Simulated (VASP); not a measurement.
Set up this calculation in VASP 6.6.1, as the native input.

- Task: single point
- Functional: PBEsol
- Potentials or basis: VASP PAW PBE potentials, release 64 (Cd, Te)
- Cutoff: 520 eV
- k mesh: 9 × 9 × 6
- Occupations: fermi-dirac, width 0.05 eV
- Spin: no spin polarisation
- Dipole correction: no
- Further INCAR settings: ALGO = Normal; EDIFF = 1e-06; NBANDS = 26

The structure of CdTe lies in POSCAR:

```
CdTe
1.0
    3.0959439100     -3.1255550900      0.0000000000
    3.0959439100      3.1255550900      0.0000000000
    0.0000000000      0.0000000000      6.0906520000
Cd Te
2 2
Direct
    0.2770300000      0.7229700000      0.7500000000
    0.7229700000      0.2770300000      0.2500000000
    0.7661370000      0.2338630000      0.7500000000
    0.2338630000      0.7661370000      0.2500000000
```

This cell differs from its parent crystal: equal xx and yy strain of +1 %.

These files were run (other wordings do the same):

INCAR

```
SYSTEM = CdTe
PREC = Accurate ; ENCUT = 520
EDIFF = 1E-6 ; ISMEAR = -1
SIGMA = 0.05 ; LREAL = .False.
LASPH = .True. ; NELM = 100
ALGO = Normal ; ISIF = 2
LWAVE = .False. ; LCHARG = .False.
GGA = PS ; NBANDS = 26
```

KPOINTS

```
Automatic mesh
0
Gamma
  9 9 6
  0 0 0
```

Potentials or basis: VASP PAW PBE potentials, release 64 (Cd, Te).

Launch:

```console
$ cat potpaw_PBE.64/Cd/POTCAR potpaw_PBE.64/Te/POTCAR > POTCAR
$ mpirun -np 1 vasp_std > vasp.out
```

It gave:

| Item | Value |
| --- | --- |
| Pressure | -3.8 GPa |
| Largest force | 0.071 eV/Å |
| Band gap on the k mesh | zero (bands 18 and 19 overlap by 1.19 eV) |

Caveat: the cell differs from its parent crystal (equal xx and yy strain of +1 %); the cell stands under tension; the PAW data sets were made with another functional, which shifts forces and pressure a little; spin-orbit coupling is left out, which moves the levels of the heavy elements.

Run time: 2.2 min on 1 thread of Intel(R) Xeon(R) 6975P-C (Granite Rapids), with other jobs on the host, peak memory 0.43 GiB.
